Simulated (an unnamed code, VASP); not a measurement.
# One calculation of SiSe3, two programs

```
CELL_PARAMETERS angstrom
-3.69590 3.95414 3.33235
3.69590 -3.95414 3.33235
3.69590 3.95414 -3.33235
ATOMIC_POSITIONS crystal
Si 0.00000 0.00000 0.00000
Si 0.50000 0.00000 0.50000
Se 0.05171 0.80171 0.25000
Se 0.65108 0.50000 0.65108
Se 0.34892 0.00000 0.84892
Se 0.94829 0.19829 0.75000
Se 0.34892 0.50000 0.34892
Se 0.65108 0.00000 0.15108
```

Alike in both runs: functional PBE; k mesh 4 × 4 × 4; occupations gaussian, width 0.1 eV; no spin polarisation.

The unnamed code relaxed the structure, and its values are those at the end. VASP's run is a single point on that final structure, the one shown.

|  | VASP | unnamed code |
| --- | --- | --- |
| version | VASP 6.6.1 | unnamed code |
| potentials or method | VASP PAW PBE potentials, release 64 (Si, Se) | scalar-relativistic, plane waves, PAW |
| plane-wave cutoff (eV) | 520 | 420 |
| valence electrons in the cell | 44 | 104 |

```tsv
	VASP	unnamed code	unnamed code less VASP
gap on the k mesh at the Fermi level (eV)	none	none	-
pressure (GPa)	0.1	0.0	-0.08
rms of the force components (eV/Å)	0.007	0.002	-0.0044
```

A gap of «none» marks a metal or a gap that the smearing closes. The functional is the same, so the differences come from potentials, cutoffs and numerics. VASP's potentials hold 44 valence electrons a cell and the unnamed code's 104, so a difference there can come from the potentials and not from the codes.

How long it took:

- unnamed code: 6.7 min of wall time on 1 thread of an Intel Xeon at 2.5 GHz (Skylake/Cascade Lake), started by `dft run input.yaml --threads 1 --pin off --max-ram 2560MiB --backend cpu --events-out ev --progress --plain --runs-dir out`.

Each time is that of a single run on a host shared with other jobs, which can slow it. The unnamed code's time covers its whole relaxation, of 13 steps. The unnamed code was a development build. These times show the scale of the cost.
